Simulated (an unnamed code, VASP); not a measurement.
**Pd: VASP beside the unnamed code**

```
Pd
1.0
     0.00000    1.92825    1.92825
     1.92825    0.00000    1.92825
     1.92825    1.92825    0.00000
Pd
1
Direct
  0.00000 0.00000 0.00000
```

Alike in both runs: functional PBEsol; dispersion D4; k mesh 18 × 18 × 18; occupations gaussian, width 0.1 eV; no spin polarisation.

The unnamed code relaxed the structure, and its values are those at the end. VASP's run is a single point on that final structure, the one shown.

|  | VASP | unnamed code |
| --- | --- | --- |
| version | VASP 6.6.1 | unnamed code |
| potentials or method | VASP PAW PBE potentials, release 64 (Pd) | scalar-relativistic, plane waves, PAW |
| plane-wave cutoff (eV) | 500 | 420 |
| valence electrons in the cell | 10 | 18 |

VASP gave:

- gap on the k mesh at the Fermi level (eV): none
- pressure (GPa): -0.3

Q: What did the unnamed code give for the same quantities?

A: gap on the k mesh at the Fermi level (eV): none; pressure (GPa): 0.0.

VASP's potentials were made for PBE, not for PBEsol, and the unnamed code warns of the same on its side. A gap of «none» marks a metal or a gap that the smearing closes. VASP's potentials hold 10 valence electrons a cell and the unnamed code's 18, so a difference there can come from the potentials and not from the codes.

Time and hardware:

- unnamed code: 2.1 s of wall time on 4 threads of an Intel Xeon 6975P-C (Granite Rapids), started by `dft run input.yaml --threads 4 --pin off --max-ram 11264MiB --backend cpu --events-out ev --progress --plain --runs-dir out`.

Each run was timed once on a shared host, so it is rough. The unnamed code's time covers its whole relaxation, of 5 steps. The unnamed code was a development build. These times show the scale of the cost.
